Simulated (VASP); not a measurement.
Set up this calculation in VASP 6.6.1, as the native input.

| Property | Result |
| --- | --- |
| Task | single point |
| Functional | PBEsol |
| Potentials or basis | VASP PAW PBE potentials, release 64 (Ti_sv, B) |
| Cutoff | 500 eV |
| k mesh | 9 × 9 × 4 |
| Occupations | fermi-dirac, width 0.05 eV |
| Spin | no spin polarisation |
| Dipole correction | no |
| Further INCAR settings | ALGO = Normal; EDIFF = 1e-06; NBANDS = 23 |

The structure of TiB lies in POSCAR:

```
TiB
1.0
    3.0831378268      0.0000000000      0.0000000000
   -1.5415689134      2.6700756814      0.0000000000
    0.0000000000      0.0000000000      5.8910987816
Ti B
2 2
Direct
    0.0000000000      0.0000000000      0.0000000000
    0.0000000000      0.0000000000      0.5000000000
    0.3333333333      0.6666666667      0.2500000000
    0.6666666667      0.3333333333      0.7500000000
```

The input as run:

INCAR

```
PREC = Accurate
ENCUT = 500
EDIFF = 1E-6
ISMEAR = -1
SIGMA = 0.05
LREAL = F
LASPH = T
NELM = 120
ALGO = Normal
ISIF = 2
LWAVE = F
LCHARG = F
GGA = PS
NBANDS = 23
GGA_COMPAT = F
```

KPOINTS

```
regular mesh
0
Gamma
  9 9 4
```

Potentials or basis: VASP PAW PBE potentials, release 64 (Ti_sv, B).

Command:

```bash
$ cat potpaw_PBE.64/Ti_sv/POTCAR potpaw_PBE.64/B/POTCAR > POTCAR
$ mpirun -np 1 vasp_std > vasp.out
```

It gave:

The pressure is -2.3 GPa. The band gap on the k mesh is zero (bands 15 and 16 overlap by 2.65 eV).

Caveat: the PAW data sets were made with another functional, which shifts forces and pressure a little.

Run time: 24 s on 1 thread of Intel(R) Xeon(R) Processor (Emerald Rapids), with other jobs on the host, peak memory 0.18 GiB.
